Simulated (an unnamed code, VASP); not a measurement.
Sc4InSb in VASP and in the unnamed code

```xyz
6
Lattice="0.0000 4.1730 4.1730 4.1730 0.0000 4.1730 4.1730 4.1730 0.0000" Properties=species:S:1:pos:R:3 pbc="T T T"
Sc    3.1284    3.1284    5.2176
Sc    3.1284    5.2176    3.1284
Sc    5.2176    3.1284    3.1284
Sc    5.2176    5.2176    5.2176
In    0.0000    0.0000    0.0000
Sb    2.0865    2.0865    2.0865
```

Change from the starting cell: species swapped into the ErCu4Ag type (F-43m, No. 216).

Alike in both runs: functional PBE; k mesh 8 × 8 × 8; occupations gaussian, width 0.1 eV; no spin polarisation.

The unnamed code relaxed the structure, and its values are those at the end. VASP's run is a single point on that final structure, the one shown.

|  | VASP | unnamed code |
| --- | --- | --- |
| version | VASP 6.6.1 | unnamed code |
| potentials or method | VASP PAW PBE potentials, release 64 (Sc_sv, In_d, Sb) | scalar-relativistic, plane waves, PAW |
| plane-wave cutoff (eV) | 520 | 420 |
| valence electrons in the cell | 62 | 72 |

```tsv
	VASP	unnamed code	unnamed code less VASP
gap on the k mesh at the Fermi level (eV)	none	none	-
pressure (GPa)	0.1	0.0	-0.06
```

A gap of «none» marks a metal or a gap that the smearing closes. With one functional, cell and mesh, what is left measures potentials, basis and numerics. VASP's potentials hold 62 valence electrons a cell and the unnamed code's 72, so a difference there can come from the potentials and not from the codes.

Neither program's run includes spin-orbit coupling.

Cost of the runs:

|  | VASP | unnamed code |
| --- | --- | --- |
| wall time | not given | 99 s |
| run on | 1 core | 1 thread |
| processor | Intel Xeon Platinum 8488C (Sapphire Rapids) | Arm Neoverse V1 |
| launch command | `mpirun -np 1 vasp_std > vasp.out` | `dft run input.yaml --threads 1 --pin off --max-ram 2560MiB --backend cpu --events-out ev --progress --plain --runs-dir out` |

Each time is that of a single run on a shared host, so it is rough. The unnamed code's time covers its whole relaxation, of 4 steps. The unnamed code was a development build. These times show the scale of the cost.
